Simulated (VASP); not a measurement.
CdS, 4 atoms in the cell. The structure is hexagonal, space group P6_3mc (No. 186). The conventional cell has a = 4.136 Å, b = 4.136 Å, c = 6.673 Å, α = 90.00°, β = 90.00°, γ = 120.00°. Within 3.3 Å of Cd (site symmetry 3m) lie 4 S at 2.52 Å. S (site symmetry 3m) has 4 Cd at 2.52 Å within 3.3 Å. 

| Property | Result |
| --- | --- |
| Program | VASP 6.6.1 |
| Task | single point |
| Functional | LDA |
| Potentials or basis | VASP PAW LDA potentials, release 64 (Cd, S) |
| Cutoff | 500 eV |
| k mesh | 8 × 8 × 5 |
| Occupations | gaussian, width 0.05 eV |
| Spin | no spin polarisation |
| Dipole correction | no |
| Further INCAR settings | ALGO = Normal; EDIFF = 1e-06; NBANDS = 26 |

Potentials or basis: VASP PAW LDA potentials, release 64 (Cd, S).

The run is started by

```bash
$ cat potpaw_LDA.64/Cd/POTCAR potpaw_LDA.64/S/POTCAR > POTCAR
$ mpirun -np 1 vasp_std > vasp.out
```

Hardware: 1 thread of AMD EPYC (Zen 3) (shared host).

Estimate the wall time of this run.

Run time: 2 min on 1 thread of AMD EPYC (Zen 3), with other jobs on the host, peak memory 0.17 GiB. Counts: scf iterations 19, k points 30.
